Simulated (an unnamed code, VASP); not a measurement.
# Two plane-wave programs on Si2Sn5

```
Si Sn
1.0
     5.06143    0.00000    0.00000
     0.00000    5.06143    0.00000
     0.00000    0.00000    8.80110
Si Sn
2 5
Direct
  0.50000 0.50000 0.90177
  0.50000 0.50000 0.60565
  0.00000 0.50000 0.09161
  0.50000 0.00000 0.09161
  0.00000 0.50000 0.72621
  0.50000 0.00000 0.72621
  0.50000 0.50000 0.30908
```

Alike in both runs: functional PBE; k mesh 4 × 4 × 2; occupations gaussian, width 0.2 eV; no spin polarisation.

The unnamed code relaxed the structure, and its values are those at the end. VASP's run is a single point on that final structure, the one shown.

|  | VASP | unnamed code |
| --- | --- | --- |
| version | VASP 6.6.1 | unnamed code |
| potentials or method | VASP PAW PBE potentials, release 64 (Si, Sn_d) | scalar-relativistic, plane waves, PAW |
| plane-wave cutoff (eV) | 520 | 420 |
| valence electrons in the cell | 78 | 78 |

The unnamed code gave:

```
gap on the k mesh at the Fermi level (eV) : none
pressure (GPa)                            : 0.0
rms of the force components (eV/Å)        : 0.017
```

Q: Estimate VASP's values.

A: gap on the k mesh at the Fermi level (eV): none; pressure (GPa): -0.1; rms of the force components (eV/Å): 0.016.

A gap of «none» marks a metal or a gap that the smearing closes.

Cost of the runs:

- unnamed code: 134 s of wall time on 1 thread of an Intel Xeon Platinum 8259CL (Skylake/Cascade Lake), started by `dft run input.yaml --threads 1 --pin off --max-ram 2560MiB --backend cpu --events-out ev --progress --plain --runs-dir out`.

Each run was timed once on a shared host, so it is rough. The unnamed code's time covers its whole relaxation, of 14 steps. The unnamed code was a development build.
